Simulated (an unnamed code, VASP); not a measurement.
## One calculation of Nb3Te8Mo, two programs

```
Nb Te Mo
1.0
     3.65559    0.00000    0.00000
    -1.82779    3.16583    0.00000
     0.00000    0.00000   29.27530
Nb Te Mo
3 8 1
Direct
  0.33333 0.66667 0.74870
  0.33333 0.66667 0.25130
  0.66667 0.33333 0.00000
  0.33333 0.66667 0.93659
  0.33333 0.66667 0.43947
  0.66667 0.33333 0.68537
  0.66667 0.33333 0.18790
  0.33333 0.66667 0.06341
  0.33333 0.66667 0.56053
  0.66667 0.33333 0.81210
  0.66667 0.33333 0.31463
  0.66667 0.33333 0.50000
```

Alike in both runs: task single point; functional PBE; k mesh 6 × 6 × 1; occupations gaussian, width 0.2 eV; no spin polarisation.

|  | VASP | unnamed code |
| --- | --- | --- |
| version | VASP 6.6.1 | unnamed code |
| potentials or method | VASP PAW PBE potentials, release 64 (Nb_sv, Te, Mo_sv) | scalar-relativistic, plane waves, PAW |
| plane-wave cutoff (eV) | 520 | 420 |
| valence electrons in the cell | 101 | 181 |

|  | VASP | unnamed code | unnamed code less VASP |
| --- | --- | --- | --- |
| gap on the k mesh at the Fermi level (eV) | none | none | - |
| pressure (GPa) | 0.0 | 0.0 | +0.09 |
| rms of the force components (eV/Å) | 0.010 | 0.009 | -0.0018 |

Atom by atom the forces differ by 0.004 eV/Å (rms over components). A gap of «none» marks a metal or a gap that the smearing closes. The functional is the same, so the differences come from potentials, cutoffs and numerics. VASP's potentials hold 101 valence electrons a cell and the unnamed code's 181, so a difference there can come from the potentials and not from the codes.

Neither program's run includes spin-orbit coupling.

Cost of the runs:

|  | VASP | unnamed code |
| --- | --- | --- |
| wall time | not given | 11 s |
| run on | 1 core | 4 threads |
| processor | Intel Xeon 6975P-C (Granite Rapids) | Intel Xeon at 2.5 GHz (Skylake/Cascade Lake) |
| launch command | `mpirun -np 1 vasp_std > vasp.out` | `dft run input.yaml --threads 4 --pin off --max-ram 8192MiB --backend cpu --events-out ev --progress --plain --runs-dir out` |

Each run was timed once on a shared host, so it is rough. A run may also have computed things that aren't shown. The unnamed code was a development build. These times show the scale of the cost.
